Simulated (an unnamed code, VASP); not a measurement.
# Sc2Ga4S in VASP and in the unnamed code

```
Sc Ga S
1.0
     4.11763    0.00000    0.00000
    -2.05881    3.56597    0.00000
     0.00000    0.00000    9.44627
Sc Ga S
2 4 1
Direct
  0.33333 0.66667 0.13956
  0.66667 0.33333 0.86044
  0.00000 0.00000 0.63405
  0.33333 0.66667 0.69731
  0.00000 0.00000 0.36595
  0.66667 0.33333 0.30269
  0.00000 0.00000 0.00000
```

Alike in both runs: functional PBE; k mesh 12 × 12 × 4; occupations gaussian, width 0.1 eV; no spin polarisation.

The unnamed code relaxed the structure, and its values are those at the end. VASP's run is a single point on that final structure, the one shown.

|  | VASP | unnamed code |
| --- | --- | --- |
| version | VASP 6.6.1 | unnamed code |
| potentials or method | VASP PAW PBE potentials, release 64 (Sc_sv, Ga_d, S) | scalar-relativistic, plane waves, PAW |
| plane-wave cutoff (eV) | 520 | 420 |
| valence electrons in the cell | 80 | 80 |

```tsv
	VASP	unnamed code	unnamed code less VASP
gap on the k mesh at the Fermi level (eV)	none	none	-
pressure (GPa)	0.2	0.0	-0.16
```

A gap of «none» marks a metal or a gap that the smearing closes.

Time and hardware:

- unnamed code: 174 s of wall time on 1 thread of an Intel Xeon Platinum 8488C (Sapphire Rapids), started by `dft run input.yaml --threads 1 --pin off --max-ram 2560MiB --backend cpu --events-out ev --progress --plain --runs-dir out`.

Each run was timed once on a host shared with other jobs, which can slow it. The unnamed code's time covers its whole relaxation, of 5 steps. The unnamed code was a development build. These times show the scale of the cost.
